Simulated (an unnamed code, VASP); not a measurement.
## Al2H in VASP and in the unnamed code

```
Al H
1.0
     4.27778    0.00000    0.00000
    -2.13889    3.70466    0.00000
     0.00000    0.00000    2.61709
Al H
2 1
Direct
  0.00000 0.00000 0.50000
  0.33333 0.66667 0.00000
  0.66667 0.33333 0.50000
```

Change from the starting cell: species swapped into the In2Bi type (P-6m2, No. 187).

Alike in both runs: task single point; functional PBE; k mesh 6 × 6 × 6; occupations gaussian, width 0.1 eV; no spin polarisation.

|  | VASP | unnamed code |
| --- | --- | --- |
| version | VASP 6.6.1 | unnamed code |
| potentials or method | VASP PAW PBE potentials, release 64 (Al, H) | scalar-relativistic, plane waves, PAW |
| plane-wave cutoff (eV) | 520 | 420 |
| valence electrons in the cell | 7 | 7 |

The unnamed code gave:

* gap on the k mesh at the Fermi level (eV): none
* pressure (GPa): -1.3
* traceless stress, the component that is largest in VASP (GPa): 6.28

What did VASP give for the same quantities?

gap on the k mesh at the Fermi level (eV): none; pressure (GPa): -1.3; traceless stress, the component that is largest in VASP (GPa): 6.25.

A gap of «none» marks a metal or a gap that the smearing closes. With one functional, cell and mesh, what is left measures potentials, basis and numerics.

The k mesh is coarse, so the values compare programs but aren't converged.

How long it took:

- unnamed code: 1.4 s of wall time on 1 thread of an Intel Xeon at 2.7 GHz, started by `dft run input.yaml --threads 1 --pin off --max-ram 2560MiB --backend cpu --events-out ev --progress --plain --runs-dir out`.

Each run was timed once on a shared host, so it is rough. A time includes anything else that the run computed. The unnamed code was a development build.
